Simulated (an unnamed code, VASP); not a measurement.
## Two plane-wave programs on CdRe2

```xyz
6
Lattice="0.0000 3.7412 3.7412 3.7412 0.0000 3.7412 3.7412 3.7412 0.0000" Properties=species:S:1:pos:R:3 pbc="T T T"
Cd    3.7412    3.7412    3.7412
Cd    5.6118    5.6118    5.6118
Re    0.9353    0.9353    0.9353
Re    0.9353    2.8059    2.8059
Re    2.8059    2.8059    0.9353
Re    2.8059    0.9353    2.8059
```

Change from the starting cell: species swapped into the ErPt2 type (Fd-3m, No. 227).

Alike in both runs: functional PBE; k mesh 10 × 10 × 10; occupations gaussian, width 0.1 eV; no spin polarisation.

The unnamed code relaxed the structure, and its values are those at the end. VASP's run is a single point on that final structure, the one shown.

```csv
,VASP,unnamed code
version,VASP 6.6.1,unnamed code
potentials or method,"VASP PAW PBE potentials, release 64 (Cd, Re)","scalar-relativistic, plane waves, PAW"
plane-wave cutoff (eV),520,420
valence electrons in the cell,52,100
```

The unnamed code gave:

* gap on the k mesh at the Fermi level (eV): none
* pressure (GPa): 0.0

Q: Which values does VASP return?

A: gap on the k mesh at the Fermi level (eV): none; pressure (GPa): -0.1.

A gap of «none» marks a metal or a gap that the smearing closes. The functional is the same, so the differences come from potentials, cutoffs and numerics. VASP's potentials hold 52 valence electrons a cell and the unnamed code's 100, so a difference there can come from the potentials and not from the codes.

Neither program's run includes spin-orbit coupling.

Time and hardware:

- unnamed code: 75 s of wall time on 1 thread of an Arm Neoverse V1, started by `dft run input.yaml --threads 1 --pin off --max-ram 2048MiB --backend cpu --events-out ev --progress --plain --runs-dir out`.

Each run was timed once on a shared host, so it is rough. The unnamed code's time covers its whole relaxation, of 4 steps. The unnamed code was a development build.
